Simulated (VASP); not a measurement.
Sc:

```
Sc
1.0
     3.00008    0.00000    0.00000
     0.00000    3.00008    0.00000
     0.00000    0.00000    3.00008
Sc
1
Cartesian
  0.0000 0.0000 0.0000
```

This isn't the form of Sc at room conditions, which is hcp.

```yaml
Program: VASP 6.6.1
Task: relaxation of cell and atoms
Functional: PBEsol
Potentials_or_basis: VASP PAW PBE potentials, release 64 (Sc_sv)
Cutoff: 500 eV
k_mesh: 10 × 10 × 10
Occupations: fermi-dirac, width 0.1 eV
Spin: no spin polarisation
```

At the start: pressure -2.7 GPa; volume 27.00 Å³/atom.

Q: How do energy, volume and symmetry change on relaxing?

A: Over 3 steps the energy falls by 18.9 meV/atom and the volume is 24.94 Å³/atom (-7.7 %); space group Pm-3m (No. 221, to 0.1 Å) before and after.

Step by step:
| step | energy change (eV) | largest force (eV/Å) | pressure (GPa) | volume (Å³) |
| --- | --- | --- | --- | --- |
| 1 | 0.0000 | 0.0000 | -2.71 | 27.00 |
| 2 | -0.0183 | 0.0000 | -0.51 | 25.25 |
| 3 | -0.0189 | 0.0000 | -0.06 | 24.94 |

Final structure:
```cif
data_structure
_symmetry_space_group_name_H-M 'P 1'
_symmetry_Int_Tables_number 1
_cell_length_a 2.9215
_cell_length_b 2.9215
_cell_length_c 2.9215
_cell_angle_alpha 90.000
_cell_angle_beta 90.000
_cell_angle_gamma 90.000
_cell_volume 24.94
loop_
_atom_site_label
_atom_site_type_symbol
_atom_site_fract_x
_atom_site_fract_y
_atom_site_fract_z
_atom_site_occupancy
Sc1 Sc 0.00000 0.00000 0.00000 1
```

Caveat: the PAW data sets were made with another functional, which shifts forces and pressure a little.

The PBEsol cell relaxation behind this took 22 s of wall time on one MPI rank of Intel Xeon 8259CL. The command was `mpirun -np 1 vasp_std > vasp.out`. The host was shared with other jobs.
